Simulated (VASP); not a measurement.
# BeTe (F-43m) in VASP: further runs

BeTe is run at these levels: PBEsol; tasks: elastic constants.

All numbers are computed with VASP 6.6.1; they aren't measurements. Logs are shortened: lines on timing, memory, paths and dates and some standing lists are left out, and cuts for length are marked.

**1. The cell of the first run**

It takes space group F-43m (No. 216, cubic). Conventional cell: a = 5.429 Å, b = 5.429 Å, c = 5.429 Å, α = 90.00°, β = 90.00°, γ = 90.00°. Within 3.1 Å of Be (site symmetry -43m) lie 4 Te at 2.35 Å. Te (site symmetry -43m) has 4 Be at 2.35 Å within 3.1 Å.

**2. Elastic constants, PBEsol**

INCAR

```
SYSTEM = BeTe
ALGO = Normal ; EDIFF = 1E-8
ENCUT = 600 ; GGA = PS
IBRION = 6 ; ISIF = 3
ISMEAR = 0 ; LASPH = .True.
LCHARG = .True. ; LREAL = .False.
LWAVE = .False. ; NBANDS = 11
NELM = 60 ; NFREE = 2
NSW = 1 ; POTIM = 0.015
PREC = Accurate ; SIGMA = 0.01
```

KPOINTS

```
k-points
0
Gamma
  8 8 8
  0 0 0
```

POSCAR

```
BeTe
1.0
    0.0000000000      2.7145135904      2.7145135904
    2.7145135904      0.0000000000      2.7145135904
    2.7145135904      2.7145135904      0.0000000000
Be Te
1 1
Direct
    0.0000000000      0.0000000000      0.0000000000
    0.7500000000      0.7500000000      0.7500000000
```

Potentials or basis: VASP PAW PBE potentials, release 64 (Be, Te).

Launch:

```console
> cat potpaw_PBE.64/Be/POTCAR potpaw_PBE.64/Te/POTCAR > POTCAR
> mpirun -np 1 vasp_std > vasp.out
```

OUTCAR:

```text
SYSTEM = BeTe
   EDIFF = 1E-8
   ENCUT = 600
   GGA = PS
   IBRION = 6
   ISIF = 3
   ISMEAR = 0
   LASPH = .True.
   LREAL = .False.
   NELM = 60
   NFREE = 2
   NSW = 1
   POTIM = 0.015
   PREC = Accurate

 ion  position               nearest neighbor table
   1  0.000  0.000  0.000-   2 2.35   2 2.35   2 2.35   2 2.35
   2  0.750  0.750  0.750-   1 2.35   1 2.35   1 2.35   1 2.35

  LATTYP: Found a face centered cubic cell.
 ALAT       =     5.4290271808

  Lattice vectors:

 A1 = (   0.0000000000,   2.7145135904,   2.7145135904)
 A2 = (   2.7145135904,   0.0000000000,   2.7145135904)
 A3 = (   2.7145135904,   2.7145135904,   0.0000000000)

Analysis of symmetry for initial positions (statically):
=====================================================================
 Subroutine PRICEL returns:
 Original cell was already a primitive cell.

 Routine SETGRP: Setting up the symmetry group for a
 face centered cubic supercell.

 Subroutine GETGRP returns: Found 24 space group operations
 (whereof 24 operations were pure point group operations)
 out of a pool of 48 trial point group operations.

The static configuration has the point symmetry T_d .

Analysis of symmetry for dynamics (positions and initial velocities):
=====================================================================
 Subroutine PRICEL returns:
 Original cell was already a primitive cell.

 Routine SETGRP: Setting up the symmetry group for a
 face centered cubic supercell.

 Subroutine GETGRP returns: Found 24 space group operations
 (whereof 24 operations were pure point group operations)
 out of a pool of 48 trial point group operations.

The dynamic configuration has the point symmetry T_d .

 Subroutine INISYM returns: Found 24 space group operations
 (whereof 24 operations are pure point group operations),
 and found     1 'primitive' translations

----------------------------------------------------------------------------------------

                                     Primitive cell

  volume of cell :      40.0042

  direct lattice vectors                    reciprocal lattice vectors
     0.000000000  2.714513590  2.714513590    -0.184195062  0.184195062  0.184195062
     2.714513590  0.000000000  2.714513590     0.184195062 -0.184195062  0.184195062
     2.714513590  2.714513590  0.000000000     0.184195062  0.184195062 -0.184195062

  length of vectors
     3.838901935  3.838901935  3.838901935     0.319035206  0.319035206  0.319035206

  position of ions in fractional coordinates (direct lattice)
     0.000000000  0.000000000  0.000000000
     0.750000000  0.750000000  0.750000000

  ion indices of the primitive-cell ions
   primitive index   ion index
                 1           1
                 2           2

----------------------------------------------------------------------------------------

 KPOINTS: k-points

Automatic generation of k-mesh.
 Grid dimensions read from file:
 generate k-points for:    8    8    8

 Generating k-lattice:

  Cartesian coordinates                     Fractional coordinates (reciprocal lattice)
    -0.023024383  0.023024383  0.023024383     0.125000000  0.000000000  0.000000000
     0.023024383 -0.023024383  0.023024383     0.000000000  0.125000000  0.000000000
     0.023024383  0.023024383 -0.023024383     0.000000000  0.000000000  0.125000000

  Length of vectors
     0.039879401  0.039879401  0.039879401

  Shift w.r.t. Gamma in fractional coordinates (k-lattice)
     0.000000000  0.000000000  0.000000000

 Subroutine IBZKPT returns following result:
 ===========================================

 Found     29 irreducible k-points:

 Following reciprocal coordinates:
            Coordinates               Weight
  0.000000  0.000000  0.000000      1.000000
  0.125000  0.000000  0.000000      8.000000
  0.250000  0.000000  0.000000      8.000000
  0.375000  0.000000  0.000000      8.000000
  0.500000  0.000000  0.000000      4.000000
  0.125000  0.125000  0.000000      6.000000
[... 16 lines left out ...]
  0.500000  0.250000  0.125000     48.000000
 -0.375000  0.250000  0.125000     24.000000
[... 34 lines left out ...]
   ISMEAR =     0;   SIGMA  =   0.01  broadening in eV -4-tet -1-fermi 0-gaus
   EFERMI_NEDOS =   21; number of points for ismear=-14 and -15
   IALGO  =     38    algorithm
   IMIX   =      4    mixing-type and parameters
     AMIX     =   0.40;   BMIX     =  1.00
     AMIX_MAG =   1.60;   BMIX_MAG =  1.00
  volume/ion in A,a.u.               =      20.00       134.98
  Fermi-wavevector in a.u.,A,eV,Ry     =   0.957347  1.809124 12.469926  0.916514
  Thomas-Fermi vector in A             =   2.086357
   LORBIT       =      0    0 simple, 1 ext, 2 COOP (PROOUT), +10 PAW based schemes
   GGA     = PS    functional components
   LHFCALC =     F    Hartree Fock is set to
   AEXX    =    0.0000 exact exchange contribution
   IVDW    =     0    specifies the selected vdW correction
   LEPSILON=     F    determine dielectric tensor
   LRPA    =     F    only Hartree local field effects (RPA)
 finite differences with symmetry
 non-spin polarized calculation
 Gauss-broadening in eV      SIGMA  =   0.01
  energy-cutoff  :      600.00
  volume of cell :       40.00
 maximum number of plane-waves:      1363
   NGX = 15   NGY = 15   NGZ = 15

--------------------------------------- Ionic step        1  -------------------------------------------

 number of electron       8.0000000 magnetization

 Free energy of the ion-electron system (eV)
  ---------------------------------------------------
  ext. energy  EPLUGINS =         0.00000000
  ---------------------------------------------------
  free energy    TOTEN  =        -8.12768781 eV

  energy without entropy =       -8.12768781  energy(sigma->0) =       -8.12768781

------------------------ aborting loop because EDIFF is reached ----------------------------------------

  FORCE on cell =-STRESS in cart. coord.  units (eV):
  Direction    XX          YY          ZZ          XY          YZ          ZX
  --------------------------------------------------------------------------------------
  -------------------------------------------------------------------------------------
  Total        1.8289846      1.8289846      1.8289846     -0.0000000     -0.0000000     -0.0000000
  in kB       73.2511726     73.2511726     73.2511726     -0.0000000     -0.0000000     -0.0000000
  external PRESSURE =      73.2511726 kB  Pullay stress =       0.0000000 kB
[... 89 lines left out ...]
  FREE ENERGIE OF THE ION-ELECTRON SYSTEM (eV)
  ---------------------------------------------------
  free  energy   TOTEN  =        -8.0965715924 eV

  energy  without entropy=       -8.0965715924  energy(sigma->0) =       -8.09657159

[... ionic steps 4 to 14 ...]

--------------------------------------- Ionic step       15  -------------------------------------------

 number of electron       8.0000000 magnetization

------------------------ aborting loop because EDIFF is reached ----------------------------------------
[... 67 lines left out ...]
--------------------------------------- Ionic step       17  -------------------------------------------

 number of electron       8.0000000 magnetization

 Free energy of the ion-electron system (eV)
  ---------------------------------------------------
  ext. energy  EPLUGINS =         0.00000000
  ---------------------------------------------------
  free energy    TOTEN  =        -8.12668239 eV

  energy without entropy =       -8.12668239  energy(sigma->0) =       -8.12668239

 E-fermi :   6.4608     XC(G=0):  -9.6432

 val. band max:        6.3582542396   @ k =   0.0000   0.0000   0.0000
 cond. band min:       7.8682560596   @ k =   0.0000   0.5000   0.5000
 fundamental gap:      1.5100018199
 Fermi energy:         6.4608438933

 k-point     1 :       0.0000    0.0000    0.0000
  band No.  band energies     occupation
      1      -6.8096      2.00000
      2       6.2557      2.00000
      3       6.3080      2.00000
      4       6.3583      2.00000
      5       9.7613      0.00000
      6       9.7938      0.00000
      7       9.8288      0.00000
      8      10.8721      0.00000
      9      14.6561      0.00000
     10      16.7843      0.00000
     11      16.7844      0.00000
[... 309 lines left out ...]
 k-point    24 :      -0.3750    0.2500    0.1250
  band No.  band energies     occupation
      1      -4.8692      2.00000
      2       0.4837      2.00000
      3       2.9833      2.00000
      4       4.0230      2.00000
      5      10.3406      0.00000
      6      10.7962      0.00000
      7      13.3189      0.00000
      8      14.3720      0.00000
      9      14.9583      0.00000
     10      18.0833      0.00000
     11      18.5965      0.00000

 [... further k-points ...]
[... 5 lines left out ...]
  --------------------------------------------------------------------------------------
  -------------------------------------------------------------------------------------
  Total        1.8292239      1.8317260      1.8317260      0.0000000     -0.1211979      0.0000000
  in kB       73.2607558     73.3609652     73.3609652      0.0000000     -4.8539983      0.0000000
  external PRESSURE =      73.3275620 kB  Pullay stress =       0.0000000 kB
[... 17 lines left out ...]
  FREE ENERGIE OF THE ION-ELECTRON SYSTEM (eV)
  ---------------------------------------------------
  free  energy   TOTEN  =        -8.1266823927 eV

  energy  without entropy=       -8.1266823927  energy(sigma->0) =       -8.12668239

 INTERNAL STRAIN TENSORS FROM STRAINED CELLS
 ============================================

 INTERNAL STRAIN TENSOR FOR ION    1 for displacements in x,y,z  (eV/Angst):
          X           Y           Z          XY          YZ          ZX
  --------------------------------------------------------------------------------
  x     0.00000    -0.00000    -0.00000     0.00000    -8.08495     0.00000
  y     0.00000    -0.00000     0.00000     0.00000     0.00000    -8.08492
  z     0.00000    -0.00000    -0.00000    -8.08488     0.00000     0.00000

 INTERNAL STRAIN TENSORS FROM DISPLACED ATOMS
 ============================================

 INTERNAL STRAIN TENSOR FOR ION    1 for displacements in x,y,z  (eV/Angst):
          X           Y           Z          XY          YZ          ZX
  --------------------------------------------------------------------------------
  x    -0.00000    -0.00000    -0.00000     0.00000    -8.08309     0.00000
  y     0.00000     0.00000     0.00000     0.00000     0.00000    -8.08309
  z    -0.00000    -0.00000    -0.00000    -8.08309     0.00000     0.00000

 INTERNAL STRAIN TENSOR FOR ION    2 for displacements in x,y,z  (eV/Angst):
          X           Y           Z          XY          YZ          ZX
  --------------------------------------------------------------------------------
  x     0.00000     0.00000     0.00000     0.00000     8.08267     0.00000
  y     0.00000     0.00000     0.00000     0.00000     0.00000     8.08267
  z     0.00000     0.00000     0.00000     8.08267     0.00000     0.00000

 Eigenvectors and eigenvalues of the dynamical matrix
 ----------------------------------------------------

   1 f  =   16.109552 THz   101.219301 2PiTHz  537.356819 cm-1    66.623724 meV
             X         Y         Z           dx          dy          dz
      0.000000  0.000000  0.000000     0.000000    0.000000   -0.966452
      4.071770  4.071770  4.071770     0.000000    0.000000    0.256845
[... 21 lines left out ...]
   6 f/i=    0.000166 THz     0.001041 2PiTHz    0.005526 cm-1     0.000685 meV
             X         Y         Z           dx          dy          dz
      0.000000  0.000000  0.000000     0.212076    0.141917    0.029205
      4.071770  4.071770  4.071770     0.797996    0.534001    0.109892

--------------------------------------------------------------------------------------------------------

 ELASTIC MODULI CONTR FROM IONIC RELAXATION (kBar)
 Direction    XX          YY          ZZ          XY          YZ          ZX
 --------------------------------------------------------------------------------
 XX          -0.0000     -0.0000     -0.0000     -0.0000     -0.0000      0.0000
 YY          -0.0000     -0.0000     -0.0000     -0.0000     -0.0000      0.0000
 ZZ          -0.0000     -0.0000     -0.0000     -0.0000     -0.0000      0.0000
 XY          -0.0000     -0.0000     -0.0000   -292.7245      0.0000     -0.0000
 YZ          -0.0000     -0.0000     -0.0000      0.0000   -292.7245      0.0000
 ZX           0.0000      0.0000      0.0000     -0.0000      0.0000   -292.7245
 --------------------------------------------------------------------------------

 TOTAL ELASTIC MODULI (kBar)
 Direction    XX          YY          ZZ          XY          YZ          ZX
 --------------------------------------------------------------------------------
 XX        1227.3164    596.7706    596.7706      0.0000     -0.0000      0.0000
 YY         596.7706   1227.3164    596.7706      0.0000     -0.0000      0.0000
 ZZ         596.7706    596.7706   1227.3164     -0.0000     -0.0000     -0.0000
 XY           0.0000      0.0000     -0.0000    578.6606      0.0000     -0.0000
 YZ          -0.0000     -0.0000     -0.0000      0.0000    578.6606      0.0000
 ZX           0.0000      0.0000     -0.0000     -0.0000      0.0000    578.6606
 --------------------------------------------------------------------------------
```

Run time: 5.6 min. Hardware: 1 thread of Intel Xeon 6975P-C, shared host; peak memory 0.3 GiB.

What came out:

- Elastic constants C11, C12, C44: 130, 67, 58 GPa
- Voigt bulk modulus: 88 GPa
- Highest phonon frequency at Γ, LO-TO splitting left out: 537 cm⁻¹

Phonon frequencies in cm⁻¹ (negative: imaginary):
```csv
q point,frequencies
"(0.000, 0.000, 0.000)",0 0 0 537 537 537
```

Elastic tensor in Voigt notation (GPa, in the Cartesian axes of the cell as first typed):
```
130  67  67   0   0   0
 67 130  67   0   0   0
 67  67 130   0   0   0
  0   0   0  58   0   0
  0   0   0   0  58   0
  0   0   0   0   0  58
```

Clamped-ion elastic tensor (GPa):
```
130  67  67   0   0   0
 67 130  67   0   0   0
 67  67 130   0   0   0
  0   0   0  87   0   0
  0   0   0   0  87   0
  0   0   0   0   0  87
```

On the elastic constants: the cell is under a pressure of 7.3 GPa, the mean of the first three numbers on the first "in kB" line of OUTCAR. VASP's IBRION = 6 tables leave the pressure out of the nine constants of the upper-left block (C11, C12, …, C33). This is a convention, and it matters only for a stressed cell: the moduli and the test of stability need the slopes of stress against strain, which include it. So 7.3 GPa was added to those nine, and the others, such as C44, are unchanged. That makes C11 130 GPa in place of 123, and the Voigt bulk modulus 88 GPa in place of 81. The table in the OUTCAR excerpt is as VASP printed it.

Caveat: the cell is under stress, which shifts elastic constants; the PAW data sets were made with another functional, which shifts forces and pressure a little; spin-orbit coupling is left out, which moves the levels of the heavy elements.

[end of part 1 of 2]
